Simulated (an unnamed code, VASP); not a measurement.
**MnSb: VASP beside the unnamed code**

POSCAR

```
MnSb
1.0
    0.0000000000      3.1002856324      3.1002856324
    3.1002856324      0.0000000000      3.1002856324
    3.1002856324      3.1002856324      0.0000000000
Mn Sb
1 1
Direct
    0.0000000000      0.0000000000      0.0000000000
    0.2500000000      0.2500000000      0.2500000000
```

Contents of INCAR.step1:

```
PREC = Accurate ; ENCUT = 520
ISMEAR = -4 ; SIGMA = 0.1
LREAL = F ; LASPH = T
NELM = 150 ; ISPIN = 2
MAGMOM = 3.5 0 ; LMAXMIX = 4
NBANDS = 20 ; GGA = PE
ALGO = Normal ; EDIFF = 1E-4
LWAVE = T ; LCHARG = F
```

INCAR.step2

```
PREC = Accurate ; ENCUT = 520
EDIFF = 1E-7 ; ISMEAR = -4
SIGMA = 0.1 ; LREAL = F
LASPH = T ; NELM = 150
ALGO = Normal ; ISIF = 2
LWAVE = F ; LCHARG = F
ISPIN = 2 ; MAGMOM = 3.5 0
LORBIT = 11 ; LMAXMIX = 4
METAGGA = R2SCAN ; LMIXTAU = T
NBANDS = 20 ; ISTART = 1
```

Contents of KPOINTS:

```
Automatic mesh
0
Gamma
  10 10 10
```

Input for the unnamed code:

```yaml
crystal:
  lattice:
    - [0.0, 3.1002856324, 3.1002856324]
    - [3.1002856324, 0.0, 3.1002856324]
    - [3.1002856324, 3.1002856324, 0.0]
  atoms:
    - { symbol: Mn, position: [0.0, 0.0, 0.0], spin: 3.5 }
    - { symbol: Sb, position: [0.25, 0.25, 0.25] }
basis:
  ecutwfc: 500
  ecutrho_ratio: 4
kpoints:
  mp_grid: { grid: [10, 10, 10] }
hamiltonian:
  xc: r2scan
scf:
  occupations: { method: tetrahedron_uncorrected }
output:
  forces: true
  stress: true
  write_density: true
  write_potential: true
  elf: true
  volumetric_format: npy
magnetization:
  spin_polarized: true
```

Alike in both runs: task single point; functional r2SCAN; k mesh 10 × 10 × 10; collinear spin.

|  | VASP | unnamed code |
| --- | --- | --- |
| version | VASP 6.6.1 | unnamed code |
| potentials or method | VASP PAW PBE potentials, release 64 (Mn_pv, Sb) | scalar-relativistic, plane waves, PAW |
| plane-wave cutoff (eV) | 520 | 500 |
| occupations | tetrahedron | tetrahedron-uncorrected |
| valence electrons in the cell | 18 | 30 |

```tsv
	VASP	unnamed code	unnamed code less VASP
gap on the k mesh at the Fermi level (eV)	none	none	-
pressure (GPa)	0.3	0.2	-0.07
net moment per atom (μB)	2.00	2.00	0.000
size of the moment on the site where the two differ most (μB)	0.28	0.23	-0.044
```

VASP's potentials were made for PBE, not for r2SCAN. Site moments also hang on the region over which each program counts them. A gap of «none» marks a metal or a gap that the smearing closes. VASP's potentials hold 18 valence electrons a cell and the unnamed code's 30, so a difference there can come from the potentials and not from the codes. The unnamed code's warnings: band table not solved further, stability check not made.

Spin-orbit coupling is off throughout.

How long it took:

- unnamed code: 31 s of wall time on 2 threads of an Arm Neoverse V2, started by `dft run input.yaml --threads 2 --pin off --max-ram 2662MiB --backend cpu --events-out ev --progress --plain --runs-dir out`.

Each time is that of a single run on a host shared with other jobs, which can slow it. A time includes anything else that the run computed. The unnamed code was a development build. These times show the scale of the cost.
